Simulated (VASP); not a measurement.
## Si2W: single point with PBEsol

The system is Si2W.

```
CELL_PARAMETERS angstrom
3.10642 0.00000 0.00000
0.00000 3.10642 0.00000
0.00000 0.00000 7.91516
ATOMIC_POSITIONS crystal
Si 0.00000 0.00000 0.33378
Si 0.50000 0.50000 0.16622
Si 0.50000 0.50000 0.83378
Si 0.00000 0.00000 0.66622
W 0.00000 0.00000 0.00000
W 0.50000 0.50000 0.50000
```

This cell differs from its parent crystal: biaxial strain in the a-b plane: -3.0 %, then relaxed in part.

- Program: VASP 6.6.1
- Task: single point
- Functional: PBEsol
- Potentials or basis: VASP PAW PBE potentials, release 64 (Si, W_sv)
- Cutoff: 520 eV
- k mesh: 12 × 12 × 6
- Occupations: gaussian, width 0.1 eV
- Spin: no spin polarisation
- Dipole correction: no
- Further INCAR settings: ALGO = Normal; EDIFF = 1e-07; NBANDS = 31

```
Pressure               : 12.4 GPa
Largest force          : 0.011 eV/Å
Band gap on the k mesh : zero (bands 22 and 23 overlap by 1.30 eV)
```

Forces in eV/Å, atoms in the order of the input:
```
Si   0.000  0.000 -0.011
Si   0.000  0.000  0.011
Si   0.000  0.000 -0.011
Si   0.000  0.000  0.011
W    0.000  0.000  0.000
W    0.000  0.000  0.000
```

Stress tensor (GPa, compression positive):
```
18.34  0.00  0.00
 0.00 18.34  0.00
 0.00  0.00  0.37
```

Levels at points of the mesh, in eV from the Fermi level:
| k point | band 18 | band 19 | band 20 | band 21 | band 22 | band 23 | band 24 | band 25 | band 26 | band 27 |
| --- | --- | --- | --- | --- | --- | --- | --- | --- | --- | --- |
| (0.00, 0.00, 0.00) | -2.87 | -0.68 | -0.68 | -0.64 | -0.64 | 0.86 | 1.02 | 2.59 | 3.27 | 3.54 |
| (0.50, 0.00, 0.00) | -3.36 | -2.76 | -2.76 | -0.68 | -0.68 | 1.85 | 1.85 | 3.36 | 3.36 | 3.85 |
| (0.50, 0.50, 0.00) | -5.30 | -3.90 | -3.90 | -1.76 | -1.76 | 2.47 | 2.47 | 3.37 | 3.37 | 3.40 |
| (0.00, 0.00, 0.50) | -2.32 | -2.32 | -2.32 | 0.94 | 0.94 | 1.72 | 1.72 | 1.72 | 1.72 | 1.81 |
| (0.50, 0.00, 0.50) | -3.21 | -2.80 | -2.80 | -0.48 | -0.48 | 3.04 | 3.04 | 3.10 | 3.10 | 3.54 |
| (0.50, 0.50, 0.50) | -3.31 | -2.74 | -2.74 | -2.74 | -2.74 | -0.14 | -0.14 | 3.40 | 3.40 | 3.81 |

It took 100 s on 1 thread of AMD EPYC 9R45 96-Core Processor (Zen 5), on a shared host, peak memory 0.29 GiB.

Caveat: the cell differs from its parent crystal (biaxial strain in the a-b plane: -3.0 %, then relaxed in part); the stress differs along the axes, from 0 to 18 GPa; the PAW data sets were made with another functional, which shifts forces and pressure a little; spin-orbit coupling is left out, which moves the levels of the heavy elements.
